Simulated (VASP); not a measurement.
Here is a VASP 6.6.1 calculation.

The input INCAR:

```
SYSTEM = BN
ALGO = Normal
EDIFF = 1E-6
ENCUT = 600
GGA = PE
GGA_COMPAT = .False.
ISIF = 2
ISMEAR = 0
LASPH = .True.
LCHARG = .False.
LREAL = .False.
LWAVE = .False.
NBANDS = 16
NELM = 120
PREC = Accurate
SIGMA = 0.05
```

Contents of KPOINTS:

```
k-points
0
Gamma
  12 12 4
  0 0 0
```

The input POSCAR:

```
BN
1.0
    2.5665914969      0.0000000000      0.0000000000
   -1.2832957485      2.2227334374      0.0000000000
    0.0000000000      0.0000000000      6.9942600000
B N
2 2
Direct
    0.3333333333      0.6666666667      0.2500000000
    0.6666666667      0.3333333333      0.7500000000
    0.3333333333      0.6666666667      0.7500000000
    0.6666666667      0.3333333333      0.2500000000
```

Potentials or basis: VASP PAW PBE potentials, release 64 (B, N).

Run with:

```sh
$ cat potpaw_PBE.64/B/POTCAR potpaw_PBE.64/N/POTCAR > POTCAR
$ mpirun -np 1 vasp_std > vasp.out
```

Question: Estimate the band gap on the k mesh.

Answer: 4.22 eV (least direct gap 4.47 eV).

Question: What does it give for the pressure?

Answer: -12.7 GPa.

Stress tensor (GPa, compression positive):
```
-19.74   0.00   0.00
  0.00 -19.74   0.00
  0.00   0.00   1.24
```

Caveat: the cell differs from its parent crystal (strain +0.025 along x and y, +0.050 along z); the stress differs along the axes, from -20 to 1 GPa; this functional lacks dispersion, which binds layers or chains, so the pressure and a relaxed spacing across them are unreliable. A k mesh can miss the band edges.

Timing: the PBE single point behind this (4 atoms in its input) took 23 s of wall time on one MPI rank of Intel Xeon 8481C. The host was shared with other jobs.
